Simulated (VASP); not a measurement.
Input of a VASP 6.6.1 run:

INCAR

```
PREC = Accurate ; ENCUT = 520
EDIFF = 1E-6 ; ISMEAR = 0
SIGMA = 0.1 ; LREAL = F
LASPH = T ; NELM = 100
ALGO = Normal ; ISIF = 2
LWAVE = F ; LCHARG = F
LDIPOL = T ; IDIPOL = 3
DIPOL = 0.5 0.5 0.481 ; GGA = PS
NBANDS = 52
```

Contents of KPOINTS:

```
Automatic mesh
0
Gamma
  8 8 1
```

File POSCAR:

```
Zr4Si8H
1.0
    3.6567655750      0.0000000000      0.0000000000
    0.0000000000      3.6742585520      0.0000000000
    0.0000000000      0.0000000000     31.4530958601
Si Zr H
8 4 1
Direct
    0.2500000000      0.5000000000      0.2702436682
    0.7500000000      0.0000000000      0.2704583514
    0.2500000000      0.0000000000      0.3611375859
    0.7500000000      0.0000000000      0.4111138191
    0.2500000000      0.0000000000      0.5024279006
    0.7500000000      0.5000000000      0.5023556793
    0.2500000000      0.5000000000      0.5953667887
    0.7500000000      0.5000000000      0.6480932133
    0.7500000000      0.5000000000      0.3376312043
    0.2500000000      0.5000000000      0.4346202008
    0.7500000000      0.0000000000      0.5691137127
    0.2500000000      0.0000000000      0.6619846606
    0.2500000000      0.5000000000      0.6875435256
```

Potentials or basis: VASP PAW PBE potentials, release 64 (Si, Zr_sv, H).

Launch:

```bash
$ cat potpaw_PBE.64/Si/POTCAR potpaw_PBE.64/Zr_sv/POTCAR potpaw_PBE.64/H/POTCAR > POTCAR
$ mpirun -np 1 vasp_std > vasp.out
```

Q: What does it give for the band gap on the k mesh?

A: Zero (an odd number of electrons rules out a gap without spin polarisation).

Q: Estimate the largest force.

A: 0.859 eV/Å.

Forces on the atoms (eV/Å):
```
Si   0.000  0.000 -0.181
Si   0.000  0.000 -0.283
Si   0.000  0.000 -0.337
Si   0.000  0.000  0.068
Si   0.000  0.000  0.020
Si   0.000  0.000  0.050
Si   0.000  0.000 -0.311
Si   0.000  0.000 -0.623
Zr   0.000  0.000  0.695
Zr   0.000  0.000  0.011
Zr   0.000  0.000 -0.185
Zr   0.000  0.000  0.217
H    0.000  0.000  0.859
```

Caveat: the PAW data sets were made with another functional, which shifts forces and pressure a little; an odd number of electrons without spin polarisation forces a metal; a magnetic or distorted state may lie lower.

Run time: the PBEsol single point behind this (13 atoms in its input) took 23 min on one MPI rank of AMD EPYC 7R43 (Zen 3). The host was shared with other jobs, which can slow a run.
